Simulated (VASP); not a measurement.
Here is a VASP 6.6.1 calculation.

File INCAR:

```
SYSTEM = Zn
PREC     = Accurate       ! precision mode
ENCUT    = 600            ! plane-wave cutoff, eV
EDIFF    = 1E-7           ! SCF threshold, eV
ISMEAR   = 0              ! smearing method
SIGMA    = 0.1            ! smearing width, eV
LREAL    = .FALSE.        ! projectors in reciprocal space
LASPH    = .TRUE.         ! aspherical terms in the spheres
NELM     = 80             ! most SCF steps
ALGO     = Fast           ! electronic algorithm
ISIF     = 3              ! what is computed and relaxed
LWAVE    = .FALSE.        ! write WAVECAR
LCHARG   = .FALSE.        ! write CHGCAR
GGA      = PS             ! functional
IBRION   = 2              ! ionic algorithm
NSW      = 90             ! ionic steps
EDIFFG   = -0.04          ! ionic threshold
```

File KPOINTS:

```
Automatic mesh
0
G
  9 9 9
  0 0 0
```

POSCAR

```
Zn
1.0
    2.0055194447      1.1578871912      1.1132761792
   -2.0055194447      1.1578871912      1.1132761792
    0.0000000000     -2.3157743825      1.1132761792
Zn
1
Direct
    0.5000000000      0.5000000000      0.5000000000
```

Potentials or basis: VASP PAW PBE potentials, release 64 (Zn).

The run is started by

```console
$ cat potpaw_PBE.64/Zn/POTCAR > POTCAR
$ mpirun -np 1 vasp_std > vasp.out
```

Task: What does it give for the relaxed cell?

Result: a = 2.586 Å, b = 2.586 Å, c = 2.586 Å, α = 106.08°, β = 106.08°, γ = 106.08°.

Task: What does it give for the band gap on the k mesh?

Result: Zero (bands 6 and 7 overlap by 4.75 eV).

Task: Predict the relaxed volume.

Result: 14.75 Å³/atom.

Task: What does it give for the space group after relaxing (to 0.1 Å)?

Result: R-3m (No. 166).

Stress tensor (GPa, compression positive):
```
 0.27  0.00  0.00
 0.00  0.27  0.00
 0.00  0.00 -0.23
```

Caveat: the PAW data sets were made with another functional, which shifts forces and pressure a little.

The PBEsol cell relaxation behind this needed 48 s (wall time) on one MPI rank of AMD EPYC 9R45 (Zen 5). The host was shared, so the time is rough.
